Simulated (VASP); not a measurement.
C:

```xyz
4
Lattice="2.4700 0.0000 0.0000 -1.2350 2.1391 0.0000 0.0000 0.0000 6.7900" Properties=species:S:1:pos:R:3 pbc="T T T"
C     0.0000    0.0000    0.0000
C     0.0000    0.0000    3.3950
C     0.0000    1.4261    0.0340
C     1.2350    0.7130    3.4289
```

Base run:

| Property | Result |
| --- | --- |
| Program | VASP 6.6.1 |
| Functional | revPBE |
| Potentials or basis | VASP PAW PBE potentials, release 64 (C) |
| Cutoff | 600 eV |
| k mesh | 10 × 10 × 3 |
| Occupations | fermi-dirac, width 0.1 eV |
| Spin | no spin polarisation |

Its results: pressure 2.5 GPa; largest force 0.560 eV/Å.

Q: The run is repeated on the same cell with these changes: functional from revPBE to PBE. What comes out?

A: Pressure -0.4 GPa; largest force 0.568 eV/Å.

PBE binds more tightly than revPBE, so the same cell stands under less pressure.

Caveats: this functional lacks dispersion, which binds layers or chains, so the pressure and a relaxed spacing across them are unreliable; the PAW data sets were made with another functional, which shifts forces and pressure a little (at least some runs).

Wall-clock times with 4 atoms in the input: revPBE single point, 9.7 s; PBE single point, 18 s. They ran on one MPI rank of Intel Xeon 8481C. Launch command: `mpirun -np 1 vasp_std > vasp.out`. Each time covers all that its run computed. The hosts were shared with other jobs, which can slow a run.
